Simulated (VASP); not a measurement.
# Ca (P6_3/mmc) in VASP: notebook, part 2 of 2

VASP 6.6.1. The steps go on from the part before.

**4. Vibrations by perturbation theory, PBEsol**

This run uses another cell than the first one, of 40.79 Å³/atom.

Contents of INCAR:

```
ALGO = Normal
EDIFF = 1E-8
ENCUT = 520
GGA = PS
IBRION = 8
ISIF = 2
ISMEAR = -1
LASPH = T
LCHARG = F
LREAL = F
LWAVE = F
NBANDS = 17
NELM = 80
NSW = 1
PREC = Accurate
SIGMA = 0.05
```

Contents of KPOINTS:

```
k-points
0
Gamma
  12 12 6
```

Contents of POSCAR:

```
Ca
1.0
    3.8512815454      0.0000000000      0.0000000000
   -1.9256407727      3.3353076554      0.0000000000
    0.0000000000      0.0000000000      6.3515818503
Ca
2
Direct
    0.3333333333      0.6666666667      0.2500000000
    0.6666666667      0.3333333333      0.7500000000
```

Potentials or basis: VASP PAW PBE potentials, release 64 (Ca_sv).

Command:

```
$ cat potpaw_PBE.64/Ca_sv/POTCAR > POTCAR
$ mpirun -np 1 vasp_std > vasp.out
```

OUTCAR:

```text
EDIFF = 1E-8
   ENCUT = 520
   GGA = PS
   IBRION = 8
   ISIF = 2
   ISMEAR = -1
   LASPH = T
   LREAL = F
   NELM = 80
   NSW = 1
   PREC = Accurate

 ion  position               nearest neighbor table
   1  0.333  0.667  0.250-
   2  0.667  0.333  0.750-

  LATTYP: Found a hexagonal cell.
 ALAT       =     3.8512815454
 C/A-ratio  =     1.6492125479

  Lattice vectors:

 A1 = (   3.8512815454,   0.0000000000,   0.0000000000)
 A2 = (  -1.9256407727,   3.3353076554,   0.0000000000)
 A3 = (   0.0000000000,   0.0000000000,   6.3515818503)

Analysis of symmetry for initial positions (statically):
=====================================================================
 Subroutine PRICEL returns:
 Original cell was already a primitive cell.

 Routine SETGRP: Setting up the symmetry group for a
 hexagonal supercell.

 Subroutine GETGRP returns: Found 24 space group operations
 (whereof 12 operations were pure point group operations)
 out of a pool of 24 trial point group operations.

The static configuration has the point symmetry D_3d.
 The point group associated with its full space group is D_6h.

Analysis of symmetry for dynamics (positions and initial velocities):
=====================================================================
 Subroutine PRICEL returns:
 Original cell was already a primitive cell.

 Routine SETGRP: Setting up the symmetry group for a
 hexagonal supercell.

 Subroutine GETGRP returns: Found 24 space group operations
 (whereof 12 operations were pure point group operations)
 out of a pool of 24 trial point group operations.

The dynamic configuration has the point symmetry D_3d.
 The point group associated with its full space group is D_6h.

 Subroutine INISYM returns: Found 24 space group operations
 (whereof 12 operations are pure point group operations),
 and found     1 'primitive' translations

----------------------------------------------------------------------------------------

                                     Primitive cell

  volume of cell :      81.5874

  direct lattice vectors                    reciprocal lattice vectors
     3.851281545  0.000000000  0.000000000     0.259653829  0.149911208  0.000000000
    -1.925640773  3.335307655  0.000000000     0.000000000  0.299822416  0.000000000
     0.000000000  0.000000000  6.351581850     0.000000000  0.000000000  0.157441095

  length of vectors
     3.851281545  3.851281545  6.351581850     0.299822416  0.299822416  0.157441095

  position of ions in fractional coordinates (direct lattice)
     0.333333333  0.666666667  0.250000000
     0.666666667  0.333333333  0.750000000

[... 134 lines left out ...]
  band No.  band energies     occupation
      1     -39.7272      2.00000
      2     -39.7115      2.00000
      3     -20.8653      2.00000
      4     -20.7383      2.00000
      5     -20.7383      2.00000
      6     -20.7175      2.00000
[... 457 lines left out ...]
      4     -20.8186      2.00000
      5     -20.8008      2.00000
      6     -20.7641      2.00000
[... 9 lines left out ...]
     16       5.4318      0.00000
     17       5.5272      0.00000

 [... further k-points ...]
[... 5 lines left out ...]
  --------------------------------------------------------------------------------------
  -------------------------------------------------------------------------------------
  Total       -0.0020040     -0.0020040      0.0078011     -0.0000000      0.0000000      0.0000000
  in kB       -0.0393530     -0.0393530      0.1531939     -0.0000000      0.0000000      0.0000000
  external PRESSURE =       0.0248293 kB  Pullay stress =       0.0000000 kB

 VOLUME and BASIS-vectors are now :
 -----------------------------------------------------------------------------
  energy-cutoff  :      520.00
  volume of cell :       81.59
      direct lattice vectors                 reciprocal lattice vectors
     3.851281545  0.000000000  0.000000000     0.259653829  0.149911208  0.000000000
    -1.925640773  3.335307655  0.000000000     0.000000000  0.299822416  0.000000000
     0.000000000  0.000000000  6.351581850     0.000000000  0.000000000  0.157441095

 POSITION                                       TOTAL-FORCE (eV/Angst)
 -----------------------------------------------------------------------------------
     -0.00000      2.22354      1.58790         0.000000     -0.000000     -0.000000
      1.92564      1.11177      4.76369        -0.000000      0.000000      0.000000
 -----------------------------------------------------------------------------------
    total drift:                               -0.000000      0.000000      0.000000

  FREE ENERGIE OF THE ION-ELECTRON SYSTEM (eV)
  ---------------------------------------------------
  free  energy   TOTEN  =        -4.2704551474 eV

  energy  without entropy=       -4.2518287242  energy(sigma->0) =       -4.26114194

[... ionic steps 2 to 3 ...]

--------------------------------------- Ionic step        4  -------------------------------------------

------------------------ aborting loop because EDIFF is reached ----------------------------------------

[... ionic steps 5 to 5 ...]

--------------------------------------- Ionic step        6  -------------------------------------------

 Free energy of the ion-electron system (eV)
  ---------------------------------------------------
  ---------------------------------------------------
  free energy    TOTEN  =        -0.43325203 eV

  energy without entropy =       -0.43325203

------------------------ aborting loop because EDIFF is reached ----------------------------------------

 INTERNAL STRAIN TENSOR  FOR ION    1  DIRECTION 3   (eV/Angst):
 -----------------------------------------------------------------------------
     0.00303  0.00000  0.00000
     0.00000  0.00303  0.00000
     0.00000  0.00000 -0.00756

 INTERNAL STRAIN TENSOR FOR ION    2 for displacements in x,y,z  (eV/Angst):
          X           Y           Z          XY          YZ          ZX
  --------------------------------------------------------------------------------
  x     0.00000     0.00000     0.00000     0.98066     0.00000     0.00000
  y     0.98066    -0.98066     0.00000     0.00000     0.00000     0.00000
  z    -0.00000     0.00000     0.00000     0.00000     0.00000     0.00000

 SECOND DERIVATIVES (NOT SYMMETRIZED)
 ------------------------------------
               1X          1Y          1Z          2X          2Y          2Z
  1X    -0.384771    0.000000    0.000000    0.384771    0.000000    0.000000
  1Y     0.000000   -0.384771    0.000000    0.000000    0.384771    0.000000
  1Z     0.000000    0.000000   -1.811688   -0.000000    0.000000    1.811688
  2X     0.384771    0.000000    0.000000   -0.384771    0.000000    0.000000
  2Y     0.000000    0.384771    0.000000    0.000000   -0.384771    0.000000
  2Z    -0.000000    0.000000    1.811688    0.000000    0.000000   -1.811688

 Eigenvectors and eigenvalues of the dynamical matrix
 ----------------------------------------------------

   1 f  =    4.700613 THz    29.534820 2PiTHz  156.795561 cm-1    19.440163 meV
             X         Y         Z           dx          dy          dz
     -0.000000  2.223538  1.587895    -0.000000    0.000000    0.707107
      1.925641  1.111769  4.763686     0.000000   -0.000000   -0.707107
[... 11 lines left out ...]
   4 f  =    0.000000 THz     0.000000 2PiTHz    0.000001 cm-1     0.000000 meV
             X         Y         Z           dx          dy          dz
     -0.000000  2.223538  1.587895     0.203818   -0.571238    0.363518
      1.925641  1.111769  4.763686     0.203818   -0.571238    0.363518

   5 f/i=    0.000000 THz     0.000000 2PiTHz    0.000001 cm-1     0.000000 meV
             X         Y         Z           dx          dy          dz
     -0.000000  2.223538  1.587895     0.585468   -0.042017   -0.394287
      1.925641  1.111769  4.763686     0.585468   -0.042017   -0.394287

   6 f/i=    0.000000 THz     0.000000 2PiTHz    0.000001 cm-1     0.000000 meV
             X         Y         Z           dx          dy          dz
     -0.000000  2.223538  1.587895     0.340126    0.414635    0.460860
      1.925641  1.111769  4.763686     0.340126    0.414635    0.460860

--------------------------------------------------------------------------------------------------------

 ELASTIC MODULI CONTR FROM IONIC RELAXATION (kBar)
 Direction    XX          YY          ZZ          XY          YZ          ZX
 --------------------------------------------------------------------------------
 XX         -49.0820     49.0820      0.0000     -0.0000      0.0000      0.0000
 YY          49.0820    -49.0820      0.0000      0.0000      0.0000      0.0000
 ZZ           0.0000      0.0000      0.0000      0.0000      0.0000      0.0000
 XY          -0.0000      0.0000      0.0000    -49.0820      0.0000      0.0000
 YZ           0.0000      0.0000      0.0000      0.0000      0.0000      0.0000
 ZX           0.0000      0.0000      0.0000      0.0000      0.0000      0.0000
 --------------------------------------------------------------------------------
```

OSZICAR:

```text
N       E                     dE             d eps       ncg     rms          rms(c)
DAV:   1     0.170816721812E+03    0.17082E+03   -0.10132E+04  2584   0.107E+03
DAV:   2     0.491696781383E+01   -0.16590E+03   -0.16371E+03  2869   0.314E+02
DAV:   3    -0.399846469318E+01   -0.89154E+01   -0.88261E+01  5014   0.538E+01
DAV:   4    -0.427918697865E+01   -0.28072E+00   -0.27944E+00  3302   0.100E+01
[... 53 lines left out ...]
RMM:  12    -0.433251966142E+00   -0.61006E-07   -0.75750E-07  8373   0.178E-03    0.119E-04
RMM:  13    -0.433252152074E+00   -0.18593E-06    0.13096E-06  8346   0.150E-03    0.133E-04
RMM:  14    -0.433252165853E+00   -0.13779E-07    0.18138E-06  8051   0.136E-03    0.132E-04
RMM:  15    -0.433252031414E+00    0.13444E-06    0.18118E-06  8061   0.131E-03    0.127E-04
 Linear response finished
```

stdout:

```text
POSCAR found type information on POSCAR Ca
 POSCAR found :  1 types and       2 ions
 scaLAPACK will be used
 -----------------------------------------------------------------------------
|                                                                             |
|                                                                             |
|     You enforced a specific xc type in the INCAR file but a different       |
|     I HOPE YOU KNOW WHAT YOU ARE DOING!                                     |
|                                                                             |
 -----------------------------------------------------------------------------

 LDA part: xc-table for (Slater+PW92), standard interpolation
 POSCAR, INCAR and KPOINTS ok, starting setup
 FFT: planning ... GRIDC
 FFT: planning ... GRID_SOFT
 FFT: planning ... GRID
 WAVECAR not read
 entering main loop
 Linear response reoptimize wavefunctions to high precision
 Linear response DOF=           2
 Linear response progress:
 first order change of Fermi-energy   0.16473E-04
 force on displaced ion       1 direction 1 :  -0.385   0.000   0.000
 Linear response progress:
 first order change of Fermi-energy   0.89585E-04
 force on displaced ion       1 direction 3 :   0.000   0.000  -1.812
 Linear response finished
```

Run time: 19 min. Hardware: 1 thread of Intel Xeon 8259CL, shared host; peak memory 0.83 GiB.

Results:

| Item | Value |
| --- | --- |
| Highest phonon frequency at Γ | 157 cm⁻¹ |

Phonon frequencies in cm⁻¹ (negative: imaginary):
```csv
q point,frequencies
"(0.000, 0.000, 0.000)",0 0 0 72 72 157
```

Caveat: the PAW data sets were made with another functional, which shifts forces and pressure a little.
